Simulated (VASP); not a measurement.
# Mn3Cr (Fm-3m) in VASP: further runs

Mn3Cr is run at these levels: PBE, r2SCAN; tasks: single point, relaxation of cell and atoms.

All numbers are computed with VASP 6.6.1; they aren't measurements. Logs are shortened: lines on timing, memory, paths and dates and some standing lists are left out, and cuts for length are marked.

### 1 The cell of the first run

It takes space group Fm-3m (No. 225, cubic). Conventional cell: a = 5.598 Å, b = 5.598 Å, c = 5.598 Å, α = 90.00°, β = 90.00°, γ = 90.00°. Within 3.2 Å of Mn (site symmetry -43m) lie 10 Mn at 2.42 to 2.80 Å and 4 Cr at 2.42 Å. Mn (site symmetry m-3m) has 8 Mn at 2.42 Å and 6 Cr at 2.80 Å within 3.2 Å. Within 3.2 Å of Cr (site symmetry m-3m) lie 14 Mn at 2.42 to 2.80 Å.

### 2 Single point, PBE

File INCAR:

```
SYSTEM = Mn3Cr
PREC = Accurate
ENCUT = 520
EDIFF = 1E-6
ISMEAR = 0
SIGMA = 0.1
LREAL = .FALSE.
LASPH = .TRUE.
NELM = 60
ALGO = Fast
ISIF = 2
LWAVE = .FALSE.
LCHARG = .TRUE.
GGA = PE
LELF = .TRUE.
LVHAR = .TRUE.
NBANDS = 34
```

File KPOINTS:

```
regular mesh
0
G
  12 12 12
  0 0 0
```

File POSCAR:

```
Mn3Cr
1.0
    0.0000000000      2.7990751471      2.7990751471
    2.7990751471      0.0000000000      2.7990751471
    2.7990751471      2.7990751471      0.0000000000
Mn Cr
3 1
Direct
    0.2500000000      0.2500000000      0.2500000000
    0.7500000000      0.7500000000      0.7500000000
    0.5000000000      0.5000000000      0.5000000000
    0.0000000000      0.0000000000      0.0000000000
```

Potentials or basis: VASP PAW PBE potentials, release 64 (Mn_pv, Cr_pv).

Run with:

```sh
$ cat potpaw_PBE.64/Mn_pv/POTCAR potpaw_PBE.64/Cr_pv/POTCAR > POTCAR
$ mpirun -np 1 vasp_std > vasp.out
```

OUTCAR:

```text
SYSTEM = Mn3Cr
   PREC = Accurate
   ENCUT = 520
   EDIFF = 1E-6
   ISMEAR = 0
   LREAL = .FALSE.
   LASPH = .TRUE.
   NELM = 60
   ISIF = 2
   GGA = PE

 ion  position               nearest neighbor table
   1  0.250  0.250  0.250-   4 2.42   4 2.42   4 2.42   3 2.42   4 2.42   3 2.42   3 2.42   3 2.42
                             2 2.80   2 2.80   2 2.80   2 2.80   2 2.80   2 2.80
   2  0.750  0.750  0.750-   3 2.42   3 2.42   3 2.42   3 2.42   4 2.42   4 2.42   4 2.42   4 2.42
                             1 2.80   1 2.80   1 2.80   1 2.80   1 2.80   1 2.80
   3  0.500  0.500  0.500-   1 2.42   1 2.42   1 2.42   1 2.42   2 2.42   2 2.42   2 2.42   2 2.42
                             4 2.80   4 2.80   4 2.80   4 2.80   4 2.80   4 2.80
   4  0.000  0.000  0.000-   2 2.42   2 2.42   2 2.42   1 2.42   2 2.42   1 2.42   1 2.42   1 2.42
                             3 2.80   3 2.80   3 2.80   3 2.80   3 2.80   3 2.80

  LATTYP: Found a face centered cubic cell.
 ALAT       =     5.5981502942

  Lattice vectors:

 A1 = (   0.0000000000,   2.7990751471,   2.7990751471)
 A2 = (   2.7990751471,   0.0000000000,   2.7990751471)
 A3 = (   2.7990751471,   2.7990751471,   0.0000000000)

Analysis of symmetry for initial positions (statically):
=====================================================================
 Subroutine PRICEL returns:
 Original cell was already a primitive cell.

 Routine SETGRP: Setting up the symmetry group for a
 face centered cubic supercell.

 Subroutine GETGRP returns: Found 48 space group operations
 (whereof 48 operations were pure point group operations)
 out of a pool of 48 trial point group operations.

The static configuration has the point symmetry O_h .

Analysis of symmetry for dynamics (positions and initial velocities):
=====================================================================
 Subroutine PRICEL returns:
 Original cell was already a primitive cell.

 Routine SETGRP: Setting up the symmetry group for a
 face centered cubic supercell.

 Subroutine GETGRP returns: Found 48 space group operations
 (whereof 48 operations were pure point group operations)
 out of a pool of 48 trial point group operations.

The dynamic configuration has the point symmetry O_h .

 Subroutine INISYM returns: Found 48 space group operations
 (whereof 48 operations are pure point group operations),
 and found     1 'primitive' translations

----------------------------------------------------------------------------------------

                                     Primitive cell

  volume of cell :      43.8605

  direct lattice vectors                    reciprocal lattice vectors
     0.000000000  2.799075147  2.799075147    -0.178630431  0.178630431  0.178630431
     2.799075147  0.000000000  2.799075147     0.178630431 -0.178630431  0.178630431
     2.799075147  2.799075147  0.000000000     0.178630431  0.178630431 -0.178630431

  length of vectors
     3.958490035  3.958490035  3.958490035     0.309396982  0.309396982  0.309396982

  position of ions in fractional coordinates (direct lattice)
     0.250000000  0.250000000  0.250000000
     0.750000000  0.750000000  0.750000000
     0.500000000  0.500000000  0.500000000
     0.000000000  0.000000000  0.000000000

  ion indices of the primitive-cell ions
   primitive index   ion index
                 1           1
                 2           2
                 3           3
                 4           4

----------------------------------------------------------------------------------------

 KPOINTS: regular mesh

Automatic generation of k-mesh.
 Grid dimensions read from file:
 generate k-points for:   12   12   12

 Generating k-lattice:

  Cartesian coordinates                     Fractional coordinates (reciprocal lattice)
    -0.014885869  0.014885869  0.014885869     0.083333333  0.000000000  0.000000000
     0.014885869 -0.014885869  0.014885869     0.000000000  0.083333333  0.000000000
     0.014885869  0.014885869 -0.014885869     0.000000000  0.000000000  0.083333333

  Length of vectors
     0.025783082  0.025783082  0.025783082

  Shift w.r.t. Gamma in fractional coordinates (k-lattice)
     0.000000000  0.000000000  0.000000000

 Subroutine IBZKPT returns following result:
 ===========================================

 Found     72 irreducible k-points:

 Following reciprocal coordinates:
            Coordinates               Weight
  0.000000  0.000000  0.000000      1.000000
  0.083333  0.000000  0.000000      8.000000
  0.166667  0.000000  0.000000      8.000000
  0.250000  0.000000  0.000000      8.000000
  0.333333  0.000000  0.000000      8.000000
  0.416667  0.000000  0.000000      8.000000
[... 16 lines left out ...]
  0.500000  0.166667  0.000000     24.000000
 -0.416667  0.166667  0.000000     24.000000
 [... further k-points ...]
   k-points           NKPTS =     72   k-points in BZ     NKDIM =     72   number of bands    NBANDS=     34
   number of dos      NEDOS =    301   number of ions     NIONS =      4
   total plane-waves  NPLWV =  27000
   dimension x,y,z NGX =    30 NGY =   30 NGZ =   30
   dimension x,y,z NGXF=    60 NGYF=   60 NGZF=   60
   ions per type =               3   1
   NGX,Y,Z   is equivalent  to a cutoff of  12.60, 12.60, 12.60 a.u.
   NGXF,Y,Z  is equivalent  to a cutoff of  25.20, 25.20, 25.20 a.u.
 SYSTEM =  Mn3Cr
   PREC   = accura    normal or accurate (medium, high low for compatibility)
   ISTART =      0    job   : 0-new  1-cont  2-samecut
   ICHARG =      2    charge: 1-file 2-atom 10-const
   ISPIN  =      1    spin polarized calculation?
   LNONCOLLINEAR =      F non collinear calculations
   LSORBIT =      F    spin-orbit coupling
   LASPH  =      T    aspherical Exc in radial PAW
   ENCUT  =  520.0 eV  38.22 Ry    6.18 a.u.   7.36  7.36  7.36*2*pi/ulx,y,z
   NELM   =     60;   NELMIN=  2; NELMDL= -5     # of ELM steps
   EDIFF  = 0.1E-05   stopping-criterion for ELM
   LREAL  =      F    real-space projection
   EDIFFG = 0.1E-04   stopping-criterion for IOM
   NSW    =      0    number of steps for IOM
   IBRION =     -1    ionic relax: 0-MD 1-quasi-New 2-CG
   NFREE  =      0    steps in history (QN), initial steepest desc. (CG)
   ISIF   =      2    stress and relaxation
   ISYM   =      2    0-nonsym 1-usesym 2-fastsym
   POTIM  = 0.5000    time-step for ionic-motion
   TEBEG  =    0.0;   TEEND  =   0.0 temperature during run
   PSTRESS=    0.0 pullay stress
   NELECT =      51.0000    total number of electrons
   NUPDOWN=      -1.0000    fix difference up-down
   EMIN   =  10.00;   EMAX   =-10.00  energy-range for DOS
   EFERMI =   0.00;   METHOD = LEGACY
   ISMEAR =     0;   SIGMA  =   0.10  broadening in eV -4-tet -1-fermi 0-gaus
   EFERMI_NEDOS =   21; number of points for ismear=-14 and -15
   IALGO  =     68    algorithm
   IMIX   =      4    mixing-type and parameters
     AMIX     =   0.40;   BMIX     =  1.00
     AMIX_MAG =   1.60;   BMIX_MAG =  1.00
  volume/ion in A,a.u.               =      10.97        74.00
  Fermi-wavevector in a.u.,A,eV,Ry     =   1.721500  3.253163 40.321707  2.963562
  Thomas-Fermi vector in A             =   2.797740
   LORBIT       =      0    0 simple, 1 ext, 2 COOP (PROOUT), +10 PAW based schemes
   GGA     = PE    functional components
   LHFCALC =     F    Hartree Fock is set to
   AEXX    =    0.0000 exact exchange contribution
   IVDW    =     0    specifies the selected vdW correction
   LEPSILON=     F    determine dielectric tensor
   LRPA    =     F    only Hartree local field effects (RPA)
 non-spin polarized calculation
 RMM-DIIS sequential band-by-band and
 Gauss-broadening in eV      SIGMA  =   0.10
  energy-cutoff  :      520.00
  volume of cell :       43.86
 maximum number of plane-waves:      1243
 NGX is ok and might be reduce to    30
   NGX = 15   NGY = 15   NGZ = 15

 number of electron      50.9999950 magnetization

 Free energy of the ion-electron system (eV)
  ---------------------------------------------------
  ext. energy  EPLUGINS =         0.00000000
  ---------------------------------------------------
  free energy    TOTEN  =       -36.05402479 eV

  energy without entropy =      -36.01151195  energy(sigma->0) =      -36.03276837

 E-fermi :  10.9003     XC(G=0): -13.9233

 val. band max:       10.8974768673   @ k =   0.2500   0.0000   0.0000
 cond. band min:      10.9004567962   @ k =  -0.4167   0.3333   0.0000
 fundamental gap:      0.0029799289
 Fermi energy:        10.9002704313

 k-point     1 :       0.0000    0.0000    0.0000
  band No.  band energies     occupation
      1     -37.5989      2.00000
      2     -37.5989      2.00000
      3     -37.5989      2.00000
      4     -37.4877      2.00000
      5     -37.4877      2.00000
      6     -37.4877      2.00000
[... 26 lines left out ...]
     33      12.6310      0.00000
     34      20.8388      0.00000

 k-point     2 :       0.0833    0.0000    0.0000
  band No.  band energies     occupation
      1     -37.6070      2.00000
      2     -37.6045      2.00000
      3     -37.6045      2.00000
      4     -37.4834      2.00000
      5     -37.4834      2.00000
      6     -37.4752      2.00000
[... 26 lines left out ...]
     33      12.5919      0.00000
     34      19.0873      0.00000

 k-point     3 :       0.1667    0.0000    0.0000
  band No.  band energies     occupation
      1     -37.6221      2.00000
      2     -37.6179      2.00000
      3     -37.6179      2.00000
      4     -37.4735      2.00000
      5     -37.4735      2.00000
      6     -37.4469      2.00000
[... 26 lines left out ...]
     33      12.4835      0.00000
     34      17.4101      0.00000
[... 704 lines left out ...]
 k-point    23 :       0.5000    0.1667    0.0000
  band No.  band energies     occupation
      1     -37.6829      2.00000
      2     -37.6649      2.00000
      3     -37.6150      2.00000
      4     -37.4582      2.00000
      5     -37.4267      2.00000
      6     -37.4145      2.00000
[... 26 lines left out ...]
     33      12.2653      0.00000
     34      12.9921      0.00000

 k-point    24 :      -0.4167    0.1667    0.0000
  band No.  band energies     occupation
      1     -37.6766      2.00000
      2     -37.6635      2.00000
      3     -37.6211      2.00000
      4     -37.4651      2.00000
      5     -37.4296      2.00000
      6     -37.4103      2.00000
[... 26 lines left out ...]
     33      12.4837      0.00000
     34      12.7731      0.00000

 [... further k-points ...]

------------------------ aborting loop because EDIFF is reached ----------------------------------------

  FORCE on cell =-STRESS in cart. coord.  units (eV):
  Direction    XX          YY          ZZ          XY          YZ          ZX
  --------------------------------------------------------------------------------------
  -------------------------------------------------------------------------------------
  Total       -0.0223817     -0.0223817     -0.0223817      0.0000000      0.0000000      0.0000000
  in kB       -0.8175806     -0.8175806     -0.8175806      0.0000000      0.0000000      0.0000000
  external PRESSURE =      -0.8175806 kB  Pullay stress =       0.0000000 kB

 VOLUME and BASIS-vectors are now :
 -----------------------------------------------------------------------------
  energy-cutoff  :      520.00
  volume of cell :       43.86
      direct lattice vectors                 reciprocal lattice vectors
     0.000000000  2.799075147  2.799075147    -0.178630431  0.178630431  0.178630431
     2.799075147  0.000000000  2.799075147     0.178630431 -0.178630431  0.178630431
     2.799075147  2.799075147  0.000000000     0.178630431  0.178630431 -0.178630431

 POSITION                                       TOTAL-FORCE (eV/Angst)
 -----------------------------------------------------------------------------------
      1.39954      1.39954      1.39954         0.000000      0.000000      0.000000
      4.19861      4.19861      4.19861        -0.000000     -0.000000     -0.000000
      2.79908      2.79908      2.79908        -0.000000     -0.000000     -0.000000
      0.00000      0.00000      0.00000        -0.000000     -0.000000     -0.000000
 -----------------------------------------------------------------------------------
    total drift:                                0.000000     -0.000000      0.000000

  FREE ENERGIE OF THE ION-ELECTRON SYSTEM (eV)
  ---------------------------------------------------
  free  energy   TOTEN  =       -36.0540247865 eV

  energy  without entropy=      -36.0115119454  energy(sigma->0) =      -36.03276837
```

It took 4.8 min on 1 thread of Intel Xeon 8259CL, shared host; peak memory 0.23 GiB.

What came out:

```yaml
Free_energy: -36.0540 eV
Pressure: -0.1 GPa
Band_gap_on_the_k_mesh: zero (an odd number of electrons rules out a gap without spin polarisation)
```

Levels at points of the mesh, in eV from the Fermi level:
```tsv
k point	band 22	band 23	band 24	band 25	band 26	band 27	band 28	band 29
(0.00, 0.00, 0.00)	-1.48	-1.48	-1.48	0.36	0.36	0.64	0.64	1.18
(0.50, 0.00, 0.00)	-2.48	-2.48	-2.47	0.29	0.29	0.66	0.66	0.67
(0.50, 0.50, 0.00)	-1.10	-0.87	-0.87	-0.13	0.09	0.50	0.53	0.59
```

Caveat: the run has no spin polarisation. Spin polarisation is off, so any magnetic state and its effect on volume and gap are missing.

### 3 Single point, r2SCAN

This run uses another cell than the first one, of 11.56 Å³/atom.

File POSCAR:

```
Mn3Cr
1.0
    0.0000000000      2.8490298693      2.8490298693
    2.8490298693      0.0000000000      2.8490298693
    2.8490298693      2.8490298693      0.0000000000
Mn Cr
3 1
Direct
    0.2500000000      0.2500000000      0.2500000000
    0.7500000000      0.7500000000      0.7500000000
    0.5000000000      0.5000000000      0.5000000000
    0.0000000000      0.0000000000      0.0000000000
```

File INCAR.step1:

```
SYSTEM = Mn3Cr
ALGO     = Normal         ! electronic algorithm
EDIFF    = 1E-4           ! SCF threshold, eV
ENCUT    = 520            ! plane-wave cutoff, eV
GGA      = PE             ! functional
ISMEAR   = 0              ! smearing method
LASPH    = .TRUE.         ! aspherical terms in the spheres
LCHARG   = .FALSE.        ! write CHGCAR
LREAL    = .FALSE.        ! projectors in reciprocal space
LWAVE    = .TRUE.         ! write WAVECAR
NBANDS   = 34             ! bands
NELM     = 60             ! most SCF steps
PREC     = Accurate       ! precision mode
SIGMA    = 0.1            ! smearing width, eV
```

File INCAR.step2:

```
SYSTEM = Mn3Cr
ALGO     = Normal         ! electronic algorithm
EDIFF    = 1E-6           ! SCF threshold, eV
ENCUT    = 520            ! plane-wave cutoff, eV
ISIF     = 2              ! what is computed and relaxed
ISMEAR   = 0              ! smearing method
ISTART   = 1            
LASPH    = .TRUE.         ! aspherical terms in the spheres
LCHARG   = .TRUE.         ! write CHGCAR
LELF     = .TRUE.         ! ELF
LMIXTAU  = .TRUE.       
LREAL    = .FALSE.        ! projectors in reciprocal space
LVHAR    = .TRUE.       
LWAVE    = .FALSE.        ! write WAVECAR
METAGGA  = R2SCAN         ! meta-GGA
NBANDS   = 34             ! bands
NELM     = 60             ! most SCF steps
PREC     = Accurate       ! precision mode
SIGMA    = 0.1            ! smearing width, eV
```

File KPOINTS:

```
k-points
0
G
  12 12 12
  0 0 0
```

Potentials or basis: VASP PAW PBE potentials, release 64 (Mn_pv, Cr_pv).

Run with:

```sh
$ cat potpaw_PBE.64/Mn_pv/POTCAR potpaw_PBE.64/Cr_pv/POTCAR > POTCAR
$ cp INCAR.step1 INCAR
$ mpirun -np 1 vasp_std > vasp.out
$ cp INCAR.step2 INCAR
$ mpirun -np 1 vasp_std > vasp.out
```

OUTCAR:

```text
SYSTEM = Mn3Cr
   EDIFF = 1E-6
   ENCUT = 520
   ISIF = 2
   ISMEAR = 0
   ISTART = 1
   LASPH = .TRUE.
   LREAL = .FALSE.
   METAGGA = R2SCAN
   NELM = 60
   PREC = Accurate

 ion  position               nearest neighbor table
   1  0.250  0.250  0.250-   4 2.47   4 2.47   4 2.47   3 2.47   4 2.47   3 2.47   3 2.47   3 2.47
                             2 2.85   2 2.85   2 2.85   2 2.85   2 2.85   2 2.85
   2  0.750  0.750  0.750-   3 2.47   3 2.47   3 2.47   3 2.47   4 2.47   4 2.47   4 2.47   4 2.47
                             1 2.85   1 2.85   1 2.85   1 2.85   1 2.85   1 2.85
   3  0.500  0.500  0.500-   1 2.47   1 2.47   1 2.47   1 2.47   2 2.47   2 2.47   2 2.47   2 2.47
                             4 2.85   4 2.85   4 2.85   4 2.85   4 2.85   4 2.85
   4  0.000  0.000  0.000-   2 2.47   2 2.47   2 2.47   1 2.47   2 2.47   1 2.47   1 2.47   1 2.47
                             3 2.85   3 2.85   3 2.85   3 2.85   3 2.85   3 2.85

  LATTYP: Found a face centered cubic cell.
 ALAT       =     5.6980597386

  Lattice vectors:

 A1 = (   0.0000000000,   2.8490298693,   2.8490298693)
 A2 = (   2.8490298693,   0.0000000000,   2.8490298693)
 A3 = (   2.8490298693,   2.8490298693,   0.0000000000)

[... 179 lines left out ...]
 E-fermi :  10.0811     XC(G=0): -14.9295

 val. band max:       10.0802562095   @ k =   0.4167   0.2500   0.0833
 cond. band min:      10.0939208926   @ k =  -0.2500   0.5000   0.2500
 fundamental gap:      0.0136646831
 Fermi energy:        10.0811492315

 k-point     1 :       0.0000    0.0000    0.0000
  band No.  band energies     occupation
      1     -40.2037      2.00000
      2     -40.2037      2.00000
      3     -40.2035      2.00000
      4     -40.0948      2.00000
      5     -40.0947      2.00000
      6     -40.0946      2.00000
[... 877 lines left out ...]
     33      11.5144      0.00000
     34      11.7707      0.00000

 [... further k-points ...]

------------------------ aborting loop because EDIFF is reached ----------------------------------------

  FORCE on cell =-STRESS in cart. coord.  units (eV):
  Direction    XX          YY          ZZ          XY          YZ          ZX
  --------------------------------------------------------------------------------------
  -------------------------------------------------------------------------------------
  Total       -5.5239639     -5.5239639     -5.5239639     -0.0000000     -0.0000000      0.0000000
  in kB     -191.3552614   -191.3552614   -191.3552614     -0.0000000     -0.0000000      0.0000000
  external PRESSURE =    -191.3552614 kB  Pullay stress =       0.0000000 kB

 VOLUME and BASIS-vectors are now :
 -----------------------------------------------------------------------------
  energy-cutoff  :      520.00
  volume of cell :       46.25
      direct lattice vectors                 reciprocal lattice vectors
     0.000000000  2.849029869  2.849029869    -0.175498336  0.175498336  0.175498336
     2.849029869  0.000000000  2.849029869     0.175498336 -0.175498336  0.175498336
     2.849029869  2.849029869  0.000000000     0.175498336  0.175498336 -0.175498336

 POSITION                                       TOTAL-FORCE (eV/Angst)
 -----------------------------------------------------------------------------------
      1.42451      1.42451      1.42451         0.000000      0.000000      0.000000
      4.27354      4.27354      4.27354        -0.000000     -0.000000     -0.000000
      2.84903      2.84903      2.84903         0.000000      0.000000      0.000000
      0.00000      0.00000      0.00000         0.000000      0.000000      0.000000
 -----------------------------------------------------------------------------------
    total drift:                                0.000000     -0.000000      0.000000

  FREE ENERGIE OF THE ION-ELECTRON SYSTEM (eV)
  ---------------------------------------------------
  free  energy   TOTEN  =       -57.3061517558 eV

  energy  without entropy=      -57.2699157920  energy(sigma->0) =      -57.28803377
```

Run time: 12 min. Hardware: 1 thread of Intel Xeon 8259CL, shared host; peak memory 0.24 GiB.

What came out:

```yaml
Free_energy: -57.3062 eV
Pressure: -19.1 GPa
Band_gap_on_the_k_mesh: zero (an odd number of electrons rules out a gap without spin polarisation)
```

Levels at points of the mesh, in eV from the Fermi level:
```csv
k point,band 22,band 23,band 24,band 25,band 26,band 27,band 28,band 29
"(0.00, 0.00, 0.00)",-1.53,-1.53,-1.53,0.51,0.51,0.80,0.80,1.32
"(0.50, 0.00, 0.00)",-2.51,-2.49,-2.49,0.41,0.41,0.56,0.56,0.80
"(0.50, 0.50, 0.00)",-1.21,-0.93,-0.93,-0.27,0.03,0.46,0.46,0.52
```

Caveat: the cell stands under tension; the PAW data sets were made with another functional, which shifts forces and pressure a little; the run has no spin polarisation. Spin polarisation is off, so any magnetic state and its effect on volume and gap are missing.

(Part 1 of 2 ends here.)
